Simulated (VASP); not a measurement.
# Bi (R-3m) in VASP: a series of runs, part 3 of 3

VASP 6.6.1.

**5. Single point, PBEsol (strain +0.030 along x and y, +0.030 along z)**

Input file INCAR:

```
PREC     = Accurate       # precision mode
ENCUT    = 520            # plane-wave cutoff, eV
EDIFF    = 1E-6           # SCF threshold, eV
ISMEAR   = 0              # smearing method
SIGMA    = 0.15           # smearing width, eV
LREAL    = False          # projectors in reciprocal space
LASPH    = True           # aspherical terms in the spheres
NELM     = 80             # most SCF steps
ALGO     = Fast           # electronic algorithm
ISIF     = 2              # what is computed and relaxed
LWAVE    = False          # write WAVECAR
LCHARG   = False          # write CHGCAR
GGA      = PS             # functional
NBANDS   = 22             # bands
```

Input file KPOINTS:

```
regular mesh
0
Gamma
  12 12 12
```

Input file POSCAR:

```
Bi
1.0
    2.3411896687      1.3516864855      4.0726200000
   -2.3411896687      1.3516864855      4.0726200000
    0.0000000000     -2.7033729709      4.0726200000
Bi
2
Direct
    0.2338900000      0.2338900000      0.2338900000
    0.7661100000      0.7661100000      0.7661100000
```

Potentials or basis: VASP PAW PBE potentials, release 64 (Bi_d).

Launch:

```sh
> cat potpaw_PBE.64/Bi_d/POTCAR > POTCAR
> mpirun -np 1 vasp_std > vasp.out
```

OUTCAR:

```text
PREC = Accurate
   ENCUT = 520
   EDIFF = 1E-6
   ISMEAR = 0
   LREAL = False
   LASPH = True
   NELM = 80
   ISIF = 2
   GGA = PS

 ion  position               nearest neighbor table
   1  0.234  0.234  0.234-   2 3.16   2 3.16   2 3.16   2 3.63   2 3.63   2 3.63
   2  0.766  0.766  0.766-   1 3.16   1 3.16   1 3.16   1 3.63   1 3.63   1 3.63

  LATTYP: Found a trigonal (rhomboedric) cell.
 ALAT       =     4.8881958926
 COS(alpha) =     0.5412184017

  Lattice vectors:

 A1 = (   2.3411896687,   1.3516864855,   4.0726200000)
 A2 = (  -2.3411896687,   1.3516864855,   4.0726200000)
 A3 = (   0.0000000000,  -2.7033729709,   4.0726200000)

Analysis of symmetry for initial positions (statically):
=====================================================================
 Subroutine PRICEL returns:
 Original cell was already a primitive cell.

 Routine SETGRP: Setting up the symmetry group for a
 trigonal (rhombohedral) supercell.

 Subroutine GETGRP returns: Found 12 space group operations
 (whereof 12 operations were pure point group operations)
 out of a pool of 12 trial point group operations.

The static configuration has the point symmetry D_3d.

Analysis of symmetry for dynamics (positions and initial velocities):
=====================================================================
 Subroutine PRICEL returns:
 Original cell was already a primitive cell.

 Routine SETGRP: Setting up the symmetry group for a
 trigonal (rhombohedral) supercell.

 Subroutine GETGRP returns: Found 12 space group operations
 (whereof 12 operations were pure point group operations)
 out of a pool of 12 trial point group operations.

The dynamic configuration has the point symmetry D_3d.

 Subroutine INISYM returns: Found 12 space group operations
 (whereof 12 operations are pure point group operations),
 and found     1 'primitive' translations

----------------------------------------------------------------------------------------

                                     Primitive cell

  volume of cell :      77.3282

  direct lattice vectors                    reciprocal lattice vectors
     2.341189669  1.351686485  4.072620000     0.213566635  0.123302754  0.081847394
    -2.341189669  1.351686485  4.072620000    -0.213566635  0.123302754  0.081847394
     0.000000000 -2.703372971  4.072620000     0.000000000 -0.246605509  0.081847394

  length of vectors
     4.888195893  4.888195893  4.888195893     0.259833163  0.259833163  0.259833163

  position of ions in fractional coordinates (direct lattice)
     0.233890000  0.233890000  0.233890000
     0.766110000  0.766110000  0.766110000

  ion indices of the primitive-cell ions
   primitive index   ion index
                 1           1
                 2           2

----------------------------------------------------------------------------------------

 KPOINTS: regular mesh

Automatic generation of k-mesh.
 Grid dimensions read from file:
 generate k-points for:   12   12   12

 Generating k-lattice:

  Cartesian coordinates                     Fractional coordinates (reciprocal lattice)
     0.017797220  0.010275230  0.006820616     0.083333333  0.000000000  0.000000000
    -0.017797220  0.010275230  0.006820616     0.000000000  0.083333333  0.000000000
     0.000000000 -0.020550459  0.006820616     0.000000000  0.000000000  0.083333333

  Length of vectors
     0.021652764  0.021652764  0.021652764

  Shift w.r.t. Gamma in fractional coordinates (k-lattice)
     0.000000000  0.000000000  0.000000000

 Subroutine IBZKPT returns following result:
 ===========================================

 Found    189 irreducible k-points:

 Following reciprocal coordinates:
            Coordinates               Weight
  0.000000  0.000000  0.000000      1.000000
  0.083333  0.000000 -0.000000      6.000000
  0.166667 -0.000000  0.000000      6.000000
  0.250000  0.000000  0.000000      6.000000
  0.333333 -0.000000  0.000000      6.000000
  0.416667  0.000000  0.000000      6.000000
[... 16 lines left out ...]
  0.500000  0.166667  0.000000     12.000000
 -0.416667  0.166667  0.000000     12.000000
 [... further k-points ...]
   k-points           NKPTS =    189   k-points in BZ     NKDIM =    189   number of bands    NBANDS=     22
   number of dos      NEDOS =    301   number of ions     NIONS =      2
   total plane-waves  NPLWV =  46656
   dimension x,y,z NGX =    36 NGY =   36 NGZ =   36
   dimension x,y,z NGXF=    72 NGYF=   72 NGZF=   72
   ions per type =               2
   NGX,Y,Z   is equivalent  to a cutoff of  12.24, 12.24, 12.24 a.u.
   NGXF,Y,Z  is equivalent  to a cutoff of  24.49, 24.49, 24.49 a.u.
 SYSTEM =  unknown system
   PREC   = accura    normal or accurate (medium, high low for compatibility)
   ISTART =      0    job   : 0-new  1-cont  2-samecut
   ICHARG =      2    charge: 1-file 2-atom 10-const
   ISPIN  =      1    spin polarized calculation?
   LNONCOLLINEAR =      F non collinear calculations
   LSORBIT =      F    spin-orbit coupling
   LASPH  =      T    aspherical Exc in radial PAW
   ENCUT  =  520.0 eV  38.22 Ry    6.18 a.u.   9.09  9.09  9.09*2*pi/ulx,y,z
   NELM   =     80;   NELMIN=  2; NELMDL= -5     # of ELM steps
   EDIFF  = 0.1E-05   stopping-criterion for ELM
   LREAL  =      F    real-space projection
   EDIFFG = 0.1E-04   stopping-criterion for IOM
   NSW    =      0    number of steps for IOM
   IBRION =     -1    ionic relax: 0-MD 1-quasi-New 2-CG
   NFREE  =      0    steps in history (QN), initial steepest desc. (CG)
   ISIF   =      2    stress and relaxation
   ISYM   =      2    0-nonsym 1-usesym 2-fastsym
   POTIM  = 0.5000    time-step for ionic-motion
   TEBEG  =    0.0;   TEEND  =   0.0 temperature during run
   PSTRESS=    0.0 pullay stress
   NELECT =      30.0000    total number of electrons
   NUPDOWN=      -1.0000    fix difference up-down
   EMIN   =  10.00;   EMAX   =-10.00  energy-range for DOS
   EFERMI =   0.00;   METHOD = LEGACY
   ISMEAR =     0;   SIGMA  =   0.15  broadening in eV -4-tet -1-fermi 0-gaus
   EFERMI_NEDOS =   21; number of points for ismear=-14 and -15
   IALGO  =     68    algorithm
   IMIX   =      4    mixing-type and parameters
     AMIX     =   0.40;   BMIX     =  1.00
     AMIX_MAG =   1.60;   BMIX_MAG =  1.00
  volume/ion in A,a.u.               =      38.66       260.92
  Fermi-wavevector in a.u.,A,eV,Ry     =   1.193995  2.256324 19.396808  1.425625
  Thomas-Fermi vector in A             =   2.329996
   LORBIT       =      0    0 simple, 1 ext, 2 COOP (PROOUT), +10 PAW based schemes
   GGA     = PS    functional components
   LHFCALC =     F    Hartree Fock is set to
   AEXX    =    0.0000 exact exchange contribution
   IVDW    =     0    specifies the selected vdW correction
   LEPSILON=     F    determine dielectric tensor
   LRPA    =     F    only Hartree local field effects (RPA)
 non-spin polarized calculation
 RMM-DIIS sequential band-by-band and
 Gauss-broadening in eV      SIGMA  =   0.15
  energy-cutoff  :      520.00
  volume of cell :       77.33
 maximum number of plane-waves:      2100
   NGX = 19   NGY = 19   NGZ = 19

 number of electron      30.0000000 magnetization

 Free energy of the ion-electron system (eV)
  ---------------------------------------------------
  ext. energy  EPLUGINS =         0.00000000
  ---------------------------------------------------
  free energy    TOTEN  =        -8.49950233 eV

  energy without entropy =       -8.49693263  energy(sigma->0) =       -8.49821748

 E-fermi :   5.1120     XC(G=0):  -9.2727

 val. band max:        5.0695803216   @ k =  -0.4167   0.5000   0.4167
 cond. band min:       5.1497092131   @ k =   0.4167   0.0000   0.0000
 fundamental gap:      0.0801288915
 Fermi energy:         5.1119868871

 k-point     1 :       0.0000    0.0000    0.0000
  band No.  band energies     occupation
      1     -17.5799      2.00000
      2     -17.5799      2.00000
      3     -17.4657      2.00000
      4     -17.4657      2.00000
      5     -17.4534      2.00000
      6     -17.3307      2.00000
[... 14 lines left out ...]
     21      10.8790      0.00000
     22      10.8790      0.00000
[... 552 lines left out ...]
  band No.  band energies     occupation
      1     -17.5267      2.00000
      2     -17.4448      2.00000
      3     -17.4355      2.00000
      4     -17.4245      2.00000
      5     -17.4000      2.00000
      6     -17.3888      2.00000
[... 14 lines left out ...]
     21      12.9514      0.00000
     22      14.8304      0.00000

 [... further k-points ...]

------------------------ aborting loop because EDIFF is reached ----------------------------------------

  FORCE on cell =-STRESS in cart. coord.  units (eV):
  Direction    XX          YY          ZZ          XY          YZ          ZX
  --------------------------------------------------------------------------------------
  -------------------------------------------------------------------------------------
  Total       -2.0525580     -2.0525580     -1.6969206      0.0000000     -0.0000000      0.0000000
  in kB      -42.5273497    -42.5273497    -35.1588280      0.0000000     -0.0000000      0.0000000
  external PRESSURE =     -40.0711758 kB  Pullay stress =       0.0000000 kB

 VOLUME and BASIS-vectors are now :
 -----------------------------------------------------------------------------
  energy-cutoff  :      520.00
  volume of cell :       77.33
      direct lattice vectors                 reciprocal lattice vectors
     2.341189669  1.351686485  4.072620000     0.213566635  0.123302754  0.081847394
    -2.341189669  1.351686485  4.072620000    -0.213566635  0.123302754  0.081847394
     0.000000000 -2.703372971  4.072620000     0.000000000 -0.246605509  0.081847394

 POSITION                                       TOTAL-FORCE (eV/Angst)
 -----------------------------------------------------------------------------------
      0.00000      0.00000      2.85764         0.000000     -0.000000     -0.233523
      0.00000      0.00000      9.36022         0.000000      0.000000      0.233523
 -----------------------------------------------------------------------------------
    total drift:                                0.000000     -0.000000      0.000000

  FREE ENERGIE OF THE ION-ELECTRON SYSTEM (eV)
  ---------------------------------------------------
  free  energy   TOTEN  =        -8.4995023343 eV

  energy  without entropy=       -8.4969326251  energy(sigma->0) =       -8.49821748
```

It took 2 min on 1 thread of Intel Xeon 6975P-C (Granite Rapids), shared host; peak memory 0.38 GiB.

What came out:

```
Free energy            : -8.4995 eV
Pressure               : -4.0 GPa
Largest force          : 0.234 eV/Å
Band gap on the k mesh : zero (bands 15 and 16 overlap by 0.17 eV)
```

Forces on the atoms (eV/Å):
```
Bi   0.000  0.000 -0.234
Bi   0.000  0.000  0.234
```

Levels at points of the mesh, in eV from the Fermi level:
| k point | band 11 | band 12 | band 13 | band 14 | band 15 | band 16 | band 17 | band 18 | band 19 | band 20 |
| --- | --- | --- | --- | --- | --- | --- | --- | --- | --- | --- |
| (0.00, 0.00, 0.00) | -12.51 | -7.80 | -1.27 | -1.05 | -1.05 | 2.37 | 2.78 | 2.78 | 5.59 | 5.62 |
| (0.50, 0.00, 0.00) | -10.85 | -10.27 | -1.21 | -1.03 | -0.29 | -0.21 | 0.59 | 1.06 | 7.31 | 8.12 |
| (0.50, 0.50, 0.00) | -10.97 | -9.44 | -4.17 | -2.65 | -2.55 | 2.47 | 4.49 | 5.05 | 6.01 | 8.72 |
| (0.50, 0.50, 0.50) | -11.46 | -9.71 | -0.95 | -0.51 | -0.51 | 0.62 | 0.74 | 0.74 | 6.77 | 8.72 |

Caveat: the cell differs from its parent crystal (strain +0.030 along x and y, +0.030 along z); the cell stands under tension; the PAW data sets were made with another functional, which shifts forces and pressure a little; spin-orbit coupling is left out, which moves the levels of the heavy elements.

**6. Summary**

| cell | further INCAR settings | gap on the mesh (eV) | pressure (GPa) | largest force (eV/Å) |
| --- | --- | --- | --- | --- |
| a = 4.817 Å, angles 57.2°, 2 atoms | ALGO = Fast; EDIFF = 1e-06; NBANDS = 22 | none | -2.5 | 0.06 |
| a = 4.790 Å, angles 58.5°, 2 atoms | ALGO = Fast; EDIFF = 1e-07; NBANDS = 22 | none | -3.2 | 0.06 |
| a = 4.839 Å, angles 57.9°, 2 atoms | ALGO = Fast; EDIFF = 1e-07; NBANDS = 22 | none | -3.6 | 0.15 |
| a = 4.888 Å, angles 57.2°, 2 atoms | ALGO = Fast; EDIFF = 1e-06; NBANDS = 22 | none | -4.0 | 0.23 |

Alike in all rows: task single point; level PBEsol; potentials or basis VASP PAW PBE potentials, release 64 (Bi_d); no spin polarisation; k mesh 12 × 12 × 12; cutoff (eV) 520; smearing gaussian 0.15 eV.

Caveats: the PAW data sets were made with another functional, which shifts forces and pressure a little; spin-orbit coupling is left out, which moves the levels of the heavy elements; the cell stands under tension (at least some runs).

Total energies depend on the potentials used, so only differences within one code and one set of settings carry meaning.

The gap in the log of VASP goes by the Fermi energy; the results here count the filled bands.